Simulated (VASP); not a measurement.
# Ba2Ho3Te (P-3m1) in VASP: further runs, part 2 of 2

VASP 6.6.1.

**4. Relaxation of cell and atoms, PBE**

This run uses another cell than the first one, of 33.49 Å³/atom.

INCAR

```
PREC     = Accurate       # precision mode
ENCUT    = 500            # plane-wave cutoff, eV
EDIFF    = 1E-7           # SCF threshold, eV
ISMEAR   = 0              # smearing method
SIGMA    = 0.2            # smearing width, eV
LREAL    = False          # projectors in reciprocal space
LASPH    = True           # aspherical terms in the spheres
NELM     = 200            # most SCF steps
ALGO     = Normal         # electronic algorithm
ISIF     = 3              # what is computed and relaxed
LWAVE    = False          # write WAVECAR
LCHARG   = False          # write CHGCAR
GGA      = PE             # functional
IBRION   = 2              # ionic algorithm
NSW      = 36             # ionic steps
EDIFFG   = -0.08          # ionic threshold
GGA_COMPAT= False        
NELMIN   = 4            
LMAXMIX  = 6              # l up to which the mixer works
```

KPOINTS

```
Automatic mesh
0
Gamma
  4 4 2
```

POSCAR

```
Ba2Ho3Te
1.0
    5.2494830600      0.0000000000      0.0000000000
   -2.6247415300      4.5461856800      0.0000000000
    0.0000000000      0.0000000000      8.4193898700
Ba Ho Te
2 3 1
Direct
    0.6666666700      0.3333333300      0.7428062000
    0.3333333300      0.6666666700      0.2571938000
    0.6666666700      0.3333333300      0.3540048300
    0.3333333300      0.6666666700      0.6459951700
    0.0000000000      0.0000000000      0.5000000000
    0.0000000000      0.0000000000      0.0000000000
```

On the command line:

```
$ cat potpaw_PBE.64/Ba_sv/POTCAR potpaw_PBE.64/Ho_3/POTCAR potpaw_PBE.64/Te/POTCAR > POTCAR
$ mpirun -np 1 vasp_std > vasp.out
```

Wall time 22 min (1 thread of Intel Xeon Platinum 8488C (Sapphire Rapids), shared host); peak memory 0.36 GiB.

It converged, with:

| Property | Result |
| --- | --- |
| Free energy | -21.9212 eV |
| Relaxed volume | 43.62 Å³/atom |
| Relaxed cell | a = 5.547 Å, b = 5.547 Å, c = 9.821 Å, α = 90.00°, β = 90.00°, γ = 120.00° |
| Space group after relaxing (to 0.1 Å) | P-3m1 (No. 164) |
| Energy gained by relaxing | 581.3 meV/atom |
| Ionic steps | 23 |
| Pressure after relaxing | 0.1 GPa |
| Largest force after relaxing | 0.072 eV/Å |
| Band gap on the k mesh | zero (an odd number of electrons rules out a gap without spin polarisation) |

Forces on the atoms (eV/Å):
```
Ba   0.000  0.000  0.043
Ba   0.000  0.000 -0.043
Ho   0.000  0.000 -0.072
Ho   0.000  0.000  0.072
Ho   0.000  0.000  0.000
Te   0.000  0.000  0.000
```

Stress tensor (GPa, compression positive):
```
0.05 0.00 0.00
0.00 0.05 0.00
0.00 0.00 0.15
```

The path:
| step | energy change (eV) | largest force (eV/Å) | pressure (GPa) | volume (Å³) |
| --- | --- | --- | --- | --- |
| 1 | 0.0000 | 2.2129 | 6.14 | 200.93 |
| 2 | -1.2142 | 1.3179 | -0.04 | 240.33 |
| 3 | -1.2663 | 1.0988 | -1.32 | 254.79 |
| 4 | -1.2678 | 1.1352 | -1.11 | 252.13 |
| 5 | -1.5180 | 1.1583 | -0.94 | 246.49 |
| 6 | -2.1822 | 1.2081 | -0.13 | 229.41 |
| 7 | -2.4355 | 0.5994 | 3.53 | 194.48 |
| 8 | -2.5567 | 0.8981 | 1.85 | 205.79 |
| 9 | -2.7745 | 0.4215 | 0.76 | 213.20 |
| 10 | -2.8399 | 0.4357 | -0.12 | 220.34 |
| 11 | -2.9435 | 0.4154 | 0.05 | 221.01 |
| 12 | -3.1171 | 0.4754 | 0.90 | 221.99 |
| 13 | -3.2059 | 0.4651 | -0.35 | 236.23 |
| 14 | -3.2116 | 0.4760 | -0.69 | 240.78 |
| 15 | -3.2971 | 0.4393 | -0.14 | 240.90 |
| 16 | -3.3426 | 0.4219 | 0.61 | 240.68 |
| 17 | -3.3445 | 0.4183 | 0.88 | 240.53 |
| 18 | -3.3905 | 0.3238 | 0.53 | 246.96 |
| 19 | -3.4333 | 0.3608 | -0.11 | 262.15 |
| 20 | -3.4565 | 0.2942 | -0.09 | 263.95 |
| 21 | -3.4763 | 0.1609 | -0.06 | 267.21 |
| 22 | -3.4809 | 0.1379 | -0.03 | 265.84 |
| 23 | -3.4876 | 0.0716 | 0.09 | 261.72 |

Final structure:
```
Ba Ho Te
1.0
     5.54715    0.00000    0.00000
    -2.77358    4.80398    0.00000
     0.00000    0.00000    9.82121
Ba Ho Te
2 3 1
Direct
  0.66667 0.33333 0.82710
  0.33333 0.66667 0.17290
  0.66667 0.33333 0.43660
  0.33333 0.66667 0.56340
  0.00000 0.00000 0.50000
  0.00000 0.00000 0.00000
```

Levels at points of the mesh, in eV from the Fermi level:
```csv
k point,band 22,band 23,band 24,band 25,band 26,band 27,band 28,band 29,band 30,band 31
"(0.00, 0.00, 0.00)",-2.53,-0.50,-0.50,-0.19,-0.15,0.14,0.14,0.80,0.96,0.96
"(0.50, 0.00, 0.00)",-2.11,-1.86,-1.37,-0.59,-0.22,0.09,0.19,0.66,0.80,0.81
"(0.00, 0.00, 0.50)",-2.53,-1.04,-0.44,-0.44,0.05,0.05,0.49,0.95,1.06,1.06
"(0.50, 0.00, 0.50)",-1.99,-1.94,-1.25,-0.30,-0.30,-0.21,0.29,0.67,0.78,0.84
```

Caveat: the k points lie up to 0.33 Å⁻¹ apart in the final cell, too coarse for converged energies and pressures of a metal; the volume moved by over 15 % at a fixed basis, so the end points are rough; spin-orbit coupling is left out, which moves the levels of the heavy elements; the 4f electrons are frozen in the core, so they carry no moment and show no levels; the relaxation stopped at a loose force limit of 0.08 eV/Å, so its end isn't a converged minimum. Spin polarisation is off, so any magnetic state and its effect on volume and gap are missing.

**5. Single point, PBE (39.49 Å³/atom)**

This run uses another cell than the first one, of 39.49 Å³/atom.

INCAR

```
ALGO = Normal ; EDIFF = 1E-6
ENCUT = 500 ; GGA = PE
GGA_COMPAT = F ; ISIF = 2
ISMEAR = 0 ; LASPH = T
LCHARG = T ; LELF = T
LMAXMIX = 6 ; LREAL = F
LVHAR = T ; LWAVE = F
NBANDS = 36 ; NELM = 200
PREC = Accurate ; SIGMA = 0.1
```

KPOINTS

```
k-points
0
Gamma
  6 6 4
```

POSCAR

```
Ba2Ho3Te
1.0
    5.5567030551      0.0000000000      0.0000000000
   -2.7783515275      4.8122460070      0.0000000000
    0.0000000000      0.0000000000      8.8616559663
Ba Ho Te
2 3 1
Direct
    0.6666666667      0.3333333333      0.8413582743
    0.3333333333      0.6666666667      0.1586417257
    0.6666666667      0.3333333333      0.4213907994
    0.3333333333      0.6666666667      0.5786092006
    0.0000000000      0.0000000000      0.5000000000
    0.0000000000      0.0000000000      0.0000000000
```

Potentials or basis: VASP PAW PBE potentials, release 64 (Ba_sv, Ho_3, Te), 4f in core.

On the command line:

```
$ cat potpaw_PBE.64/Ba_sv/POTCAR potpaw_PBE.64/Ho_3/POTCAR potpaw_PBE.64/Te/POTCAR > POTCAR
$ mpirun -np 1 vasp_std > vasp.out
```

OUTCAR:

```text
EDIFF = 1E-6
   ENCUT = 500
   GGA = PE
   ISIF = 2
   ISMEAR = 0
   LASPH = T
   LREAL = F
   NELM = 200
   PREC = Accurate

 ion  position               nearest neighbor table
   1  0.667  0.333  0.841-   6 3.50   6 3.50   6 3.50   3 3.72   4 3.96   4 3.96   4 3.96   2 4.27
                             2 4.27   2 4.27
   2  0.333  0.667  0.159-   6 3.50   6 3.50   6 3.50   4 3.72   3 3.96   3 3.96   3 3.96   1 4.27
                             1 4.27   1 4.27
   3  0.667  0.333  0.421-   5 3.28   5 3.28   5 3.28   4 3.50   4 3.50   4 3.50   1 3.72   2 3.96
                             2 3.96   2 3.96
   4  0.333  0.667  0.579-   5 3.28   5 3.28   5 3.28   3 3.50   3 3.50   3 3.50   2 3.72   1 3.96
                             1 3.96   1 3.96
   5  0.000  0.000  0.500-   3 3.28   4 3.28   4 3.28   3 3.28   3 3.28   4 3.28
   6  0.000  0.000  0.000-   1 3.50   2 3.50   2 3.50   1 3.50   1 3.50   2 3.50

  LATTYP: Found a hexagonal cell.
 ALAT       =     5.5567030551
 C/A-ratio  =     1.5947686746

  Lattice vectors:

 A1 = (   5.5567030551,   0.0000000000,   0.0000000000)
[... 188 lines left out ...]
 cond. band min:       2.9905547978   @ k =   0.3333   0.1667   0.0000
 fundamental gap:      0.0307638665
 Fermi energy:         2.9708444478

 k-point     1 :       0.0000    0.0000    0.0000
  band No.  band energies     occupation
      1     -25.2188      2.00000
      2     -25.1791      2.00000
      3     -21.3353      2.00000
      4     -21.3353      2.00000
      5     -21.2779      2.00000
      6     -21.2779      2.00000
[... 925 lines left out ...]
     35       5.2577      0.00000
     36       5.2744      0.00000

------------------------ aborting loop because EDIFF is reached ----------------------------------------

  FORCE on cell =-STRESS in cart. coord.  units (eV):
  Direction    XX          YY          ZZ          XY          YZ          ZX
  --------------------------------------------------------------------------------------
  -------------------------------------------------------------------------------------
  Total        1.8170800      1.8170800      1.7004707      0.0000000      0.0000000     -0.0000000
  in kB       12.2858369     12.2858369     11.4974051      0.0000000      0.0000000     -0.0000000
  external PRESSURE =      12.0230263 kB  Pullay stress =       0.0000000 kB

 VOLUME and BASIS-vectors are now :
 -----------------------------------------------------------------------------
  energy-cutoff  :      500.00
  volume of cell :      236.96
      direct lattice vectors                 reciprocal lattice vectors
     5.556703055  0.000000000  0.000000000     0.179962829  0.103901588  0.000000000
    -2.778351527  4.812246007  0.000000000     0.000000000  0.207803175  0.000000000
     0.000000000  0.000000000  8.861655966     0.000000000  0.000000000  0.112845726

 POSITION                                       TOTAL-FORCE (eV/Angst)
 -----------------------------------------------------------------------------------
      2.77835      1.60408      7.45583         0.000000      0.000000     -0.007226
     -0.00000      3.20816      1.40583        -0.000000     -0.000000      0.007226
      2.77835      1.60408      3.73422         0.000000      0.000000     -0.035707
     -0.00000      3.20816      5.12744        -0.000000     -0.000000      0.035707
      0.00000      0.00000      4.43083         0.000000      0.000000     -0.000000
      0.00000      0.00000      0.00000         0.000000      0.000000     -0.000000
 -----------------------------------------------------------------------------------
    total drift:                               -0.000000      0.000000      0.000000

  FREE ENERGIE OF THE ION-ELECTRON SYSTEM (eV)
  ---------------------------------------------------
  free  energy   TOTEN  =       -21.7719214200 eV

  energy  without entropy=      -21.7416279907  energy(sigma->0) =      -21.75677471
```

OSZICAR:

```text
N       E                     dE             d eps       ncg     rms          rms(c)
DAV:   1     0.526769086762E+03    0.52677E+03   -0.19889E+04  1872   0.124E+03
DAV:   2     0.438062375707E+02   -0.48296E+03   -0.47016E+03  2856   0.579E+02
DAV:   3    -0.167367293374E+02   -0.60543E+02   -0.58147E+02  3032   0.160E+02
DAV:   4    -0.222859056290E+02   -0.55492E+01   -0.53773E+01  3240   0.502E+01
DAV:   5    -0.226386234435E+02   -0.35272E+00   -0.34888E+00  3336   0.116E+01    0.286E+01
DAV:   6    -0.218310520204E+02    0.80757E+00   -0.25881E+00  3040   0.676E+00    0.132E+01
DAV:   7    -0.217685185481E+02    0.62533E-01   -0.45272E-01  2992   0.361E+00    0.314E+00
DAV:   8    -0.217717517869E+02   -0.32332E-02   -0.58051E-02  2992   0.179E+00    0.466E-01
DAV:   9    -0.217718104516E+02   -0.58665E-04   -0.95886E-03  2968   0.526E-01    0.227E-01
DAV:  10    -0.217719005445E+02   -0.90093E-04   -0.26271E-03  2880   0.285E-01    0.785E-02
DAV:  11    -0.217719014054E+02   -0.86091E-06   -0.17925E-04  2960   0.104E-01    0.368E-02
DAV:  12    -0.217719189502E+02   -0.17545E-04   -0.73061E-05  2984   0.628E-02    0.127E-02
DAV:  13    -0.217719210551E+02   -0.21049E-05   -0.10584E-05  2560   0.193E-02    0.552E-03
DAV:  14    -0.217719214200E+02   -0.36495E-06   -0.13050E-06  1680   0.874E-03
   1 F= -.21771921E+02 E0= -.21756775E+02  d E =-.302934E-01
```

Wall time 5.2 min (1 thread of Intel Xeon Platinum 8488C (Sapphire Rapids), shared host); peak memory 0.46 GiB.

What came out:

```yaml
Free_energy: -21.7719 eV
Pressure: 1.2 GPa
Largest_force: 0.036 eV/Å
Band_gap_on_the_k_mesh: zero (an odd number of electrons rules out a gap without spin polarisation)
```

Forces in eV/Å, atoms in the order of the input:
```
Ba   0.000  0.000 -0.007
Ba   0.000  0.000  0.007
Ho   0.000  0.000 -0.036
Ho   0.000  0.000  0.036
Ho   0.000  0.000  0.000
Te   0.000  0.000  0.000
```

Caveat: spin-orbit coupling is left out, which moves the levels of the heavy elements; the 4f electrons are frozen in the core, so they carry no moment and show no levels. Spin polarisation is off, so any magnetic state and its effect on volume and gap are missing.

**6. Relaxation of cell and atoms, PBE**

This run uses another cell than the first one, of 43.40 Å³/atom.

INCAR

```
SYSTEM = Ba2Ho3Te
ALGO = Normal
EDIFF = 1E-7
EDIFFG = -0.001
ENCUT = 500
GGA = PE
GGA_COMPAT = .FALSE.
IBRION = 2
ISIF = 3
ISMEAR = 0
LASPH = .TRUE.
LCHARG = .FALSE.
LMAXMIX = 6
LREAL = .FALSE.
LWAVE = .FALSE.
NELM = 200
NELMIN = 4
NSW = 80
PREC = Accurate
SIGMA = 0.1
```

KPOINTS

```
k-points
0
G
  6 6 4
  0 0 0
```

POSCAR

```
Ba2Ho3Te
1.0
    5.5228223900      0.0000000000      0.0000000000
   -2.7614111950      4.7829044904      0.0000000000
    0.0000000000      0.0000000000      9.8579297230
Ba Ho Te
2 3 1
Direct
    0.6666666667      0.3333333333      0.8275734033
    0.3333333333      0.6666666667      0.1724265967
    0.6666666667      0.3333333333      0.4369654818
    0.3333333333      0.6666666667      0.5630345182
    0.0000000000      0.0000000000      0.5000000000
    0.0000000000      0.0000000000      0.0000000000
```

Potentials or basis: VASP PAW PBE potentials, release 64 (Ba_sv, Ho_3, Te), 4f in core.

On the command line:

```
$ cat potpaw_PBE.64/Ba_sv/POTCAR potpaw_PBE.64/Ho_3/POTCAR potpaw_PBE.64/Te/POTCAR > POTCAR
$ mpirun -np 1 vasp_std > vasp.out
```

It took 29 min on 1 thread of Intel Xeon Platinum 8488C (Sapphire Rapids), shared host; peak memory 0.47 GiB.

The run converged. Its results:

```
Free energy                           : -21.8640 eV
Relaxed volume                        : 43.79 Å³/atom
Relaxed cell                          : a = 5.540 Å, b = 5.540 Å, c = 9.887 Å, α = 90.00°, β = 90.00°, γ = 120.00°
Space group after relaxing (to 0.1 Å) : P-3m1 (No. 164)
Energy gained by relaxing             : 0.3 meV/atom
Ionic steps                           : 17
Pressure after relaxing               : 0.0 GPa
Band gap on the k mesh                : zero (an odd number of electrons rules out a gap without spin polarisation)
```

The path:
```csv
step,energy change (eV),largest force (eV/Å),pressure (GPa),volume (Å³)
1,0.0000,0.0334,0.22,260.40
2,-0.0016,0.0051,0.01,262.64
3,-0.0016,0.0042,0.00,262.70
4,-0.0016,0.0037,0.00,262.71
5,-0.0017,0.0039,0.00,262.73
6,-0.0017,0.0036,0.00,262.73
7,-0.0017,0.0015,0.00,262.72
8,-0.0017,0.0012,0.00,262.72
9,-0.0017,0.0012,0.00,262.73
10,-0.0017,0.0014,0.00,262.72
11,-0.0017,0.0014,0.00,262.72
12,-0.0017,0.0011,0.00,262.74
13,-0.0017,0.0002,0.00,262.80
14,-0.0017,0.0005,0.00,262.79
15,-0.0017,0.0008,0.00,262.77
16,-0.0017,0.0010,0.00,262.75
17,-0.0017,0.0007,0.00,262.75
```

Final structure:
```
Ba Ho Te
1.0
     5.53954    0.00000    0.00000
    -2.76977    4.79738    0.00000
     0.00000    0.00000    9.88712
Ba Ho Te
2 3 1
Direct
  0.66667 0.33333 0.82739
  0.33333 0.66667 0.17261
  0.66667 0.33333 0.43673
  0.33333 0.66667 0.56327
  0.00000 0.00000 0.50000
  0.00000 0.00000 0.00000
```

Levels at points of the mesh, in eV from the Fermi level:
```
           k point  band 23  band 24  band 25  band 26  band 27  band 28  band 29  band 30
(0.00, 0.00, 0.00)    -0.49    -0.49    -0.19    -0.16     0.16     0.16     0.81     0.99
(0.50, 0.00, 0.00)    -1.85    -1.36    -0.59    -0.20     0.09     0.20     0.68     0.80
(0.00, 0.00, 0.50)    -1.04    -0.43    -0.43     0.07     0.07     0.49     0.94     1.09
(0.50, 0.00, 0.50)    -1.94    -1.24    -0.30    -0.30    -0.19     0.30     0.68     0.79
```

Caveat: spin-orbit coupling is left out, which moves the levels of the heavy elements; the 4f electrons are frozen in the core, so they carry no moment and show no levels.

**7. Overview**

```csv
task,cell,k mesh,smearing,gap on the mesh (eV),pressure (GPa),relaxed volume (Å³/atom),largest force (eV/Å)
single point,"a = 5.593, b = 5.593, c = 8.457 Å, angles 90.0, 90.0, 120.0°, 6 atoms, atomic positions A",6 × 6 × 4,gaussian 0.1 eV,none,1.4,-,0.03
relaxation of cell and atoms,"relaxed from a = 4.023, b = 4.023, c = 15.917 Å, angles 90.0, 90.0, 120.0°, 6 atoms, atomic positions B",6 × 6 × 1,gaussian 0.1 eV,none,0.0,38.52,0.04
relaxation of cell and atoms,"relaxed from a = 5.249, b = 5.249, c = 8.419 Å, angles 90.0, 90.0, 120.0°, 6 atoms, atomic positions C",4 × 4 × 2,gaussian 0.2 eV,none,0.1,43.62,0.07
single point,"a = 5.557, b = 5.557, c = 8.862 Å, angles 90.0, 90.0, 120.0°, 6 atoms, atomic positions D",6 × 6 × 4,gaussian 0.1 eV,none,1.2,-,0.04
relaxation of cell and atoms,"relaxed from a = 5.523, b = 5.523, c = 9.858 Å, angles 90.0, 90.0, 120.0°, 6 atoms, atomic positions E",6 × 6 × 4,gaussian 0.1 eV,none,0.0,43.79,-
```

Alike in all rows: level PBE; potentials or basis VASP PAW PBE potentials, release 64 (Ba_sv, Ho_3, Te), 4f in core; no spin polarisation; cutoff (eV) 500.

Caveats: some runs use coarse meshes; spin-orbit coupling is left out, which moves the levels of the heavy elements; the 4f electrons are frozen in the core, so they carry no moment and show no levels; the volume moved by over 15 % at a fixed basis, so the end points are rough (at least some runs); the relaxation stopped at a loose force limit of 0.08 eV/Å, so its end isn't a converged minimum (at least some runs).

Total energies depend on the potentials used, so only differences within one code and one set of settings carry meaning.

The gap in the log of VASP goes by the Fermi energy; the results here count the filled bands.